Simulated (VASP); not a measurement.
# Cs (I4/mmm) in VASP: further runs

The runs below take Cs through relaxation of cell and atoms, with PBE.

Everything below comes from runs of VASP 6.6.1. Logs are shortened: lines on timing, memory, paths and dates and some standing lists are left out, and cuts for length are marked.

## 1. The cell of the first run

Symmetry: I4/mmm, No. 139, tetragonal system. The conventional cell has a = 4.933 Å, b = 4.933 Å, c = 6.915 Å, α = 90.00°, β = 90.00°, γ = 90.00°.

## 2. Relaxation of cell and atoms, PBE

INCAR reads:

```
SYSTEM = Cs
ALGO = Fast
EDIFF = 1E-6
EDIFFG = -0.01
ENCUT = 600
GGA = PE
IBRION = 2
ISIF = 3
ISMEAR = 0
LASPH = .TRUE.
LCHARG = .FALSE.
LREAL = .FALSE.
LWAVE = .FALSE.
NELM = 60
NSW = 80
PREC = Accurate
SIGMA = 0.1
```

KPOINTS reads:

```
k-points
0
G
  12 12 12
  0 0 0
```

POSCAR reads:

```
Cs
1.0
   -2.4664404399      2.4664404399      3.4573878206
    2.4664404399     -2.4664404399      3.4573878206
    2.4664404399      2.4664404399     -3.4573878206
Cs
1
Direct
    0.0000000000      0.0000000000      0.0000000000
```

Potentials or basis: VASP PAW PBE potentials, release 64 (Cs_sv).

Run with:

```console
cat potpaw_PBE.64/Cs_sv/POTCAR > POTCAR
mpirun -np 1 vasp_std > vasp.out
```

OUTCAR:

```text
SYSTEM = Cs
   EDIFF = 1E-6
   EDIFFG = -0.01
   ENCUT = 600
   GGA = PE
   IBRION = 2
   ISIF = 3
   ISMEAR = 0
   LASPH = .TRUE.
   LREAL = .FALSE.
   NELM = 60
   NSW = 80
   PREC = Accurate

 ion  position               nearest neighbor table
   1  0.000  0.000  0.000-

  LATTYP: Found a body centered tetragonal cell.
 ALAT       =     4.9328808798
 C/A-ratio  =     1.4017722726

  Lattice vectors:

 A1 = (  -2.4664404399,   2.4664404399,   3.4573878206)
 A2 = (   2.4664404399,  -2.4664404399,   3.4573878206)
 A3 = (   2.4664404399,   2.4664404399,  -3.4573878206)

Analysis of symmetry for initial positions (statically):
=====================================================================
 Subroutine PRICEL returns:
 Original cell was already a primitive cell.

 Routine SETGRP: Setting up the symmetry group for a
 body centered tetragonal supercell.

 Subroutine GETGRP returns: Found 16 space group operations
 (whereof 16 operations were pure point group operations)
 out of a pool of 16 trial point group operations.

The static configuration has the point symmetry D_4h.

Analysis of symmetry for dynamics (positions and initial velocities):
=====================================================================
 Subroutine PRICEL returns:
 Original cell was already a primitive cell.

 Routine SETGRP: Setting up the symmetry group for a
 body centered tetragonal supercell.

 Subroutine GETGRP returns: Found 16 space group operations
 (whereof 16 operations were pure point group operations)
 out of a pool of 16 trial point group operations.

The dynamic configuration has the point symmetry D_4h.

 Subroutine INISYM returns: Found 16 space group operations
 (whereof 16 operations are pure point group operations),
 and found     1 'primitive' translations

----------------------------------------------------------------------------------------

                                     Primitive cell

  volume of cell :      84.1297

  direct lattice vectors                    reciprocal lattice vectors
    -2.466440440  2.466440440  3.457387821     0.000000000  0.202721295  0.144617852
     2.466440440 -2.466440440  3.457387821     0.202721295  0.000000000  0.144617852
     2.466440440  2.466440440 -3.457387821     0.202721295  0.202721295  0.000000000

  length of vectors
     4.911230745  4.911230745  4.911230745     0.249018567  0.249018567  0.286691205

  position of ions in fractional coordinates (direct lattice)
     0.000000000  0.000000000  0.000000000

  ion indices of the primitive-cell ions
   primitive index   ion index
                 1           1

----------------------------------------------------------------------------------------

 KPOINTS: k-points

Automatic generation of k-mesh.
 Grid dimensions read from file:
 generate k-points for:   12   12   12

 Generating k-lattice:

  Cartesian coordinates                     Fractional coordinates (reciprocal lattice)
     0.000000000  0.016893441  0.012051488     0.083333333  0.000000000  0.000000000
     0.016893441  0.000000000  0.012051488     0.000000000  0.083333333  0.000000000
     0.016893441  0.016893441  0.000000000     0.000000000  0.000000000  0.083333333

  Length of vectors
     0.020751547  0.020751547  0.023890934

  Shift w.r.t. Gamma in fractional coordinates (k-lattice)
     0.000000000  0.000000000  0.000000000

 Subroutine IBZKPT returns following result:
 ===========================================

 Found    163 irreducible k-points:

 Following reciprocal coordinates:
            Coordinates               Weight
  0.000000  0.000000  0.000000      1.000000
  0.083333  0.000000 -0.000000      8.000000
  0.166667  0.000000  0.000000      8.000000
  0.250000  0.000000 -0.000000      8.000000
  0.333333  0.000000  0.000000      8.000000
  0.416667 -0.000000  0.000000      8.000000
[... 16 lines left out ...]
  0.500000  0.166667  0.000000     16.000000
 -0.416667  0.166667 -0.000000     16.000000
 [... further k-points ...]
   k-points           NKPTS =    163   k-points in BZ     NKDIM =    163   number of bands    NBANDS=      8
   number of dos      NEDOS =    301   number of ions     NIONS =      1
   total plane-waves  NPLWV =  64000
   dimension x,y,z NGX =    40 NGY =   40 NGZ =   40
   dimension x,y,z NGXF=    80 NGYF=   80 NGZF=   80
   ions per type =               1
   NGX,Y,Z   is equivalent  to a cutoff of  13.54, 13.54, 13.54 a.u.
   NGXF,Y,Z  is equivalent  to a cutoff of  27.08, 27.08, 27.08 a.u.
 SYSTEM =  Cs
   PREC   = accura    normal or accurate (medium, high low for compatibility)
   ISTART =      0    job   : 0-new  1-cont  2-samecut
   ICHARG =      2    charge: 1-file 2-atom 10-const
   ISPIN  =      1    spin polarized calculation?
   LNONCOLLINEAR =      F non collinear calculations
   LSORBIT =      F    spin-orbit coupling
   LASPH  =      T    aspherical Exc in radial PAW
   ENCUT  =  600.0 eV  44.10 Ry    6.64 a.u.   9.81  9.81  9.81*2*pi/ulx,y,z
   NELM   =     60;   NELMIN=  2; NELMDL= -5     # of ELM steps
   EDIFF  = 0.1E-05   stopping-criterion for ELM
   LREAL  =      F    real-space projection
   EDIFFG = -.1E-01   stopping-criterion for IOM
   NSW    =     80    number of steps for IOM
   IBRION =      2    ionic relax: 0-MD 1-quasi-New 2-CG
   NFREE  =      1    steps in history (QN), initial steepest desc. (CG)
   ISIF   =      3    stress and relaxation
   ISYM   =      2    0-nonsym 1-usesym 2-fastsym
   POTIM  = 0.5000    time-step for ionic-motion
   TEBEG  =    0.0;   TEEND  =   0.0 temperature during run
   PSTRESS=    0.0 pullay stress
   NELECT =       9.0000    total number of electrons
   NUPDOWN=      -1.0000    fix difference up-down
   EMIN   =  10.00;   EMAX   =-10.00  energy-range for DOS
   EFERMI =   0.00;   METHOD = LEGACY
   ISMEAR =     0;   SIGMA  =   0.10  broadening in eV -4-tet -1-fermi 0-gaus
   EFERMI_NEDOS =   21; number of points for ismear=-14 and -15
   IALGO  =     68    algorithm
   IMIX   =      4    mixing-type and parameters
     AMIX     =   0.40;   BMIX     =  1.00
     AMIX_MAG =   1.60;   BMIX_MAG =  1.00
  volume/ion in A,a.u.               =      84.13       567.74
  Fermi-wavevector in a.u.,A,eV,Ry     =   0.777152  1.468604  8.217443  0.603965
  Thomas-Fermi vector in A             =   1.879779
   LORBIT       =      0    0 simple, 1 ext, 2 COOP (PROOUT), +10 PAW based schemes
   GGA     = PE    functional components
   LHFCALC =     F    Hartree Fock is set to
   AEXX    =    0.0000 exact exchange contribution
   IVDW    =     0    specifies the selected vdW correction
   LEPSILON=     F    determine dielectric tensor
   LRPA    =     F    only Hartree local field effects (RPA)
 conjugate gradient relaxation of ions
 non-spin polarized calculation
 RMM-DIIS sequential band-by-band and
 Gauss-broadening in eV      SIGMA  =   0.10
  energy-cutoff  :      600.00
  volume of cell :       84.13
 maximum number of plane-waves:      2822
   NGX = 19   NGY = 19   NGZ = 19

--------------------------------------- Ionic step        1  -------------------------------------------

 number of electron       9.0000000 magnetization

 Free energy of the ion-electron system (eV)
  ---------------------------------------------------
  ext. energy  EPLUGINS =         0.00000000
  ---------------------------------------------------
  free energy    TOTEN  =        -0.76095335 eV

  energy without entropy =       -0.75223373  energy(sigma->0) =       -0.75659354

------------------------ aborting loop because EDIFF is reached ----------------------------------------

  FORCE on cell =-STRESS in cart. coord.  units (eV):
  Direction    XX          YY          ZZ          XY          YZ          ZX
  --------------------------------------------------------------------------------------
  -------------------------------------------------------------------------------------
  Total        0.5810093      0.5810093      0.5818645      0.0000000      0.0000000      0.0000000
  in kB       11.0648198     11.0648198     11.0811049      0.0000000      0.0000000      0.0000000
  external PRESSURE =      11.0702482 kB  Pullay stress =       0.0000000 kB
[... 125 lines left out ...]
  energy  without entropy=       -0.8462445909  energy(sigma->0) =       -0.84955091

--------------------------------------- Ionic step        5  -------------------------------------------

 number of electron       8.9999998 magnetization

 Free energy of the ion-electron system (eV)
  ---------------------------------------------------
  ext. energy  EPLUGINS =         0.00000000
  ---------------------------------------------------
  free energy    TOTEN  =        -0.85288641 eV

  energy without entropy =       -0.84628554  energy(sigma->0) =       -0.84958598

 E-fermi :   0.3927     XC(G=0):  -5.3539

 val. band max:        0.3849411670   @ k =   0.5000   0.1667   0.0833
 cond. band min:       0.3970473484   @ k =  -0.2500  -0.4167   0.1667
 fundamental gap:      0.0121061815
 Fermi energy:         0.3927106508

 k-point     1 :       0.0000    0.0000    0.0000
  band No.  band energies     occupation
      1     -23.4618      2.00000
      2     -10.2099      2.00000
      3     -10.2099      2.00000
      4     -10.2097      2.00000
      5      -1.2556      2.00000
      6       2.8294      0.00000
      7       2.8294      0.00000
      8       2.8567      0.00000
[... 243 lines left out ...]
 k-point    24 :      -0.4167    0.1667   -0.0000
  band No.  band energies     occupation
      1     -23.4566      2.00000
      2     -10.3095      2.00000
      3     -10.2393      2.00000
      4     -10.2338      2.00000
      5       0.0974      1.99997
      6       1.5532      0.00000
      7       2.3275      0.00000
      8       3.0114      0.00000

 [... further k-points ...]
[... 5 lines left out ...]
  --------------------------------------------------------------------------------------
  -------------------------------------------------------------------------------------
  Total       -0.0067177     -0.0067177     -0.0041204      0.0000000     -0.0000000      0.0000000
  in kB       -0.0916485     -0.0916485     -0.0562145      0.0000000     -0.0000000      0.0000000
  external PRESSURE =      -0.0798371 kB  Pullay stress =       0.0000000 kB
[... 16 lines left out ...]
  FREE ENERGIE OF THE ION-ELECTRON SYSTEM (eV)
  ---------------------------------------------------
  free  energy   TOTEN  =        -0.8528864122 eV

  energy  without entropy=       -0.8462855400  energy(sigma->0) =       -0.84958598

 reached required accuracy - stopping structural energy minimisation
```

Wall time 6.1 min (1 thread of Intel Xeon Platinum 8259CL at 2.50GHz (Skylake/Cascade Lake), shared host); peak memory 0.34 GiB.

What came out:

```yaml
Free_energy: -0.8529 eV
Relaxed_volume: 117.44 Å³/atom
Relaxed_cell: a = 5.489 Å, b = 5.489 Å, c = 5.489 Å, α = 119.71°, β = 119.71°, γ = 90.50°
Space_group_after_relaxing_to_0.1_Å: Fm-3m (No. 225)
Energy_gained_by_relaxing: 91.9 meV/atom
Ionic_steps: 5
Pressure_after_relaxing: 0.0 GPa
Band_gap_on_the_k_mesh: zero (an odd number of electrons rules out a gap without spin polarisation)
```

Step by step:
| step | energy change (eV) | largest force (eV/Å) | pressure (GPa) | volume (Å³) |
| --- | --- | --- | --- | --- |
| 1 | 0.0000 | 0.0000 | 1.11 | 84.13 |
| 2 | -0.0418 | 0.0000 | 0.74 | 91.41 |
| 3 | -0.0911 | 0.0000 | 0.07 | 113.29 |
| 4 | -0.0919 | 0.0000 | 0.02 | 116.30 |
| 5 | -0.0919 | 0.0000 | -0.01 | 117.44 |

Final structure:
```cif
data_structure
_symmetry_space_group_name_H-M 'P 1'
_symmetry_Int_Tables_number 1
_cell_length_a 5.4889
_cell_length_b 5.4889
_cell_length_c 5.4889
_cell_angle_alpha 119.713
_cell_angle_beta 119.713
_cell_angle_gamma 90.497
_cell_volume 117.44
loop_
_atom_site_label
_atom_site_type_symbol
_atom_site_fract_x
_atom_site_fract_y
_atom_site_fract_z
_atom_site_occupancy
Cs1 Cs 0.00000 0.00000 0.00000 1
```

Caveat: the volume moved by over 15 % at a fixed basis, so the end points are rough; spin-orbit coupling is left out, which moves the levels of the heavy elements.

## 3. Relaxation of cell and atoms, PBE

This run uses another cell than the first one, of 115.90 Å³/atom.

INCAR reads:

```
SYSTEM = Cs
ALGO = Fast
EDIFF = 1E-6
EDIFFG = -0.01
ENCUT = 600
GGA = PE
IBRION = 2
ISIF = 3
ISMEAR = 0
LASPH = .True.
LCHARG = .False.
LREAL = .False.
LWAVE = .False.
NELM = 60
NSW = 80
PREC = Accurate
SIGMA = 0.1
```

KPOINTS reads:

```
k-points
0
Gamma
  12 12 12
  0 0 0
```

POSCAR reads:

```
Cs
1.0
   -2.7431592164      2.7431592164      3.8506892311
    2.7431592164     -2.7431592164      3.8506892311
    2.7431592164      2.7431592164     -3.8506892311
Cs
1
Direct
    0.0000000000      0.0000000000      0.0000000000
```

Potentials or basis: VASP PAW PBE potentials, release 64 (Cs_sv).

Run with:

```console
cat potpaw_PBE.64/Cs_sv/POTCAR > POTCAR
mpirun -np 1 vasp_std > vasp.out
```

It took 4.8 min on 1 thread of Intel Xeon Platinum 8259CL at 2.50GHz (Skylake/Cascade Lake), shared host; peak memory 0.45 GiB.

It converged, with:

```
Free energy                           : -0.8543 eV
Relaxed volume                        : 116.91 Å³/atom
Relaxed cell                          : a = 5.482 Å, b = 5.482 Å, c = 5.482 Å, α = 119.77°, β = 119.77°, γ = 90.40°
Space group after relaxing (to 0.1 Å) : Fm-3m (No. 225)
Energy gained by relaxing             : 0.1 meV/atom
Ionic steps                           : 3
Pressure after relaxing               : 0.0 GPa
Band gap on the k mesh                : zero (an odd number of electrons rules out a gap without spin polarisation)
```

Final structure:
```xyz
1
Lattice="-2.7506 2.7506 3.8629 2.7506 -2.7506 3.8629 2.7506 2.7506 -3.8629" Properties=species:S:1:pos:R:3 pbc="T T T"
Cs    0.0000    0.0000    0.0000
```

Levels at points of the mesh, in eV from the Fermi level:
| k point | band 3 | band 4 | band 5 | band 6 | band 7 | band 8 |
| --- | --- | --- | --- | --- | --- | --- |
| (0.00, 0.00, 0.00) | -10.60 | -10.60 | -1.65 | 2.44 | 2.44 | 2.46 |
| (0.50, 0.00, 0.00) | -10.62 | -10.62 | -0.02 | 0.76 | 2.29 | 2.32 |
| (0.50, 0.50, 0.00) | -10.65 | -10.64 | 0.28 | 1.06 | 1.40 | 4.00 |
| (0.50, 0.50, 0.50) | -10.65 | -10.65 | 0.30 | 1.05 | 1.44 | 3.96 |

Caveat: spin-orbit coupling is left out, which moves the levels of the heavy elements.
